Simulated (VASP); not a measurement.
Write the native input for VASP 6.6.1 that does the following.

```yaml
Task: single point
Functional: PBE
Potentials_or_basis: VASP PAW PBE potentials, release 64 (K_sv, Mg, Ti_sv)
Cutoff: 520 eV
k_mesh: 6 × 6 × 2
Occupations: gaussian, width 0.1 eV
Spin: no spin polarisation
Dipole_correction: no
Further_INCAR_settings: ALGO = Fast; EDIFF = 1e-06; NBANDS = 35
```

The structure of KMg2Ti lies in POSCAR:

```
KMg2Ti
1.0
    3.4981444508      0.0000000000      0.0000000000
   -1.7490722254      3.0294819604      0.0000000000
    0.0000000000      0.0000000000     15.6560311083
K Mg Ti
2 4 2
Direct
    0.3333333333      0.6666666667      0.7500000000
    0.6666666667      0.3333333333      0.2500000000
    0.3333333333      0.6666666667      0.4140000000
    0.6666666667      0.3333333333      0.9140000000
    0.6666666667      0.3333333333      0.5860000000
    0.3333333333      0.6666666667      0.0860000000
    0.0000000000      0.0000000000      0.5000000000
    0.0000000000      0.0000000000      0.0000000000
```

These files were run (other wordings do the same):

INCAR

```
PREC = Accurate
ENCUT = 520
EDIFF = 1E-6
ISMEAR = 0
SIGMA = 0.1
LREAL = False
LASPH = True
NELM = 100
ALGO = Fast
ISIF = 2
LWAVE = False
LCHARG = True
GGA = PE
LELF = True
LVHAR = True
NBANDS = 35
```

KPOINTS

```
Automatic mesh
0
Gamma
  6 6 2
```

Potentials or basis: VASP PAW PBE potentials, release 64 (K_sv, Mg, Ti_sv).

Command:

```bash
$ cat potpaw_PBE.64/K_sv/POTCAR potpaw_PBE.64/Mg/POTCAR potpaw_PBE.64/Ti_sv/POTCAR > POTCAR
$ mpirun -np 1 vasp_std > vasp.out
```

It gave:

| Quantity | Value |
| --- | --- |
| Pressure | 20.3 GPa |
| Largest force | 2.613 eV/Å |
| Band gap on the k mesh | zero (bands 25 and 26 overlap by 1.21 eV) |

Caveat: the cell stands under pressure; forces of over 1 eV/Å act on the atoms, so gaps and moduli don't describe the material at rest.

Wall time 4.6 min on 1 thread of Intel(R) Xeon(R) 6975P-C (Granite Rapids), with other jobs on the host, peak memory 0.35 GiB.
